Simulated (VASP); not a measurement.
A run of VASP 6.6.1:

File INCAR:

```
SYSTEM = Si
PREC = Accurate
ENCUT = 500
EDIFF = 1E-7
ISMEAR = 1
SIGMA = 0.05
LREAL = .FALSE.
LASPH = .TRUE.
NELM = 120
ALGO = Normal
ISIF = 3
LWAVE = .FALSE.
LCHARG = .FALSE.
GGA = PE
IBRION = 2
NSW = 50
EDIFFG = -0.01
PSTRESS = 100.0
GGA_COMPAT = .FALSE.
NELMIN = 4
```

Contents of KPOINTS:

```
Automatic mesh
0
G
  12 12 12
  0 0 0
```

POSCAR

```
Si
1.0
    2.5270000000      0.0000000000      0.0000000000
   -1.2635000000      2.1884462000      0.0000000000
    0.0000000000      0.0000000000      2.3730000000
Si
1
Direct
    0.0000000000      0.0000000000      0.0000000000
```

Potentials or basis: VASP PAW PBE potentials, release 64 (Si).

Command:

```console
$ cat potpaw_PBE.64/Si/POTCAR > POTCAR
$ mpirun -np 1 vasp_std > vasp.out
```

Hardware: 1 thread of Intel(R) Xeon(R) Platinum 8259CL CPU @ 2.50GHz (Skylake/Cascade Lake), on a shared host.

Problem. How long does it take, and how much memory?

Solution. Wall time 24 s on 1 thread of Intel(R) Xeon(R) Platinum 8259CL CPU @ 2.50GHz (Skylake/Cascade Lake), with other jobs on the host, peak memory 0.12 GiB. Counts: scf iterations 50, k points 133, ion steps 8.
